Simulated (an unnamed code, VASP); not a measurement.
## Os in VASP and in the unnamed code

The input INCAR:

```
SYSTEM = Os
AGGAC    = 1.0          
AGGAX    = 1.0          
ALDAC    = 0.0          
ALDAX    = 1.0          
ALGO     = Normal         ! electronic algorithm
EDIFF    = 1E-6           ! SCF threshold, eV
ENCUT    = 560            ! plane-wave cutoff, eV
GGA      = B5             ! functional
GGA_COMPAT= .False.      
ISIF     = 2              ! what is computed and relaxed
ISMEAR   = -1             ! smearing method
LASPH    = .True.         ! aspherical terms in the spheres
LCHARG   = .True.         ! write CHGCAR
LELF     = .True.         ! ELF
LREAL    = .False.        ! projectors in reciprocal space
LVHAR    = .True.       
LWAVE    = .False.        ! write WAVECAR
NBANDS   = 23             ! bands
NELM     = 120            ! most SCF steps
PREC     = Accurate       ! precision mode
SIGMA    = 0.1            ! smearing width, eV
```

Contents of KPOINTS:

```
k-points
0
Gamma
  21 21 12
  0 0 0
```

The input POSCAR:

```
Os
1.0
    2.8706578362      0.0000000000      0.0000000000
   -1.4353289181      2.4860626118      0.0000000000
    0.0000000000      0.0000000000      4.5125923621
Os
2
Direct
    0.3333333333      0.6666666667      0.2500000000
    0.6666666667      0.3333333333      0.7500000000
```

Input for the unnamed code:

```yaml
crystal:
  lattice:
    - [2.8706578362, 0.0, 0.0]
    - [-1.4353289181, 2.4860626118, 0.0]
    - [0.0, 0.0, 4.5125923621]
  atoms:
    - { symbol: Os, position: [0.3333333333, 0.6666666667, 0.25] }
    - { symbol: Os, position: [0.6666666667, 0.3333333333, 0.75] }
hamiltonian:
  xc: blyp
  pseudopotentials:
    kind: paw
    paw:
      Os: "pseudopotentials/Os.paw"
basis:
  ecutwfc: 420
  fft_grid_basis: typed
kpoints:
  mp_grid: { grid: [21, 21, 12], shift: [0, 0, 0] }
magnetization:
  spin_polarized: false
scf:
  occupations: { method: fermi_dirac, width: 0.1 }
output:
  stress: true
```

Alike in both runs: task single point; functional BLYP; k mesh 21 × 21 × 12; occupations fermi-dirac, width 0.1 eV; no spin polarisation.

```csv
,VASP,unnamed code
version,VASP 6.6.1,unnamed code
potentials or method,"VASP PAW PBE potentials, release 64 (Os_sv_GW)","plane waves (420 eV) with PAW, scalar-relativistic"
plane-wave cutoff (eV),560,420
valence electrons in the cell,32,32
```

|  | VASP | unnamed code | unnamed code less VASP |
| --- | --- | --- | --- |
| pressure (GPa) | -22.1 | -21.9 | +0.17 |
| traceless stress, the component that is largest in VASP (GPa) | -0.72 | -0.80 | -0.076 |

VASP's potentials were made for PBE, not for BLYP.

Neither program's run includes spin-orbit coupling.
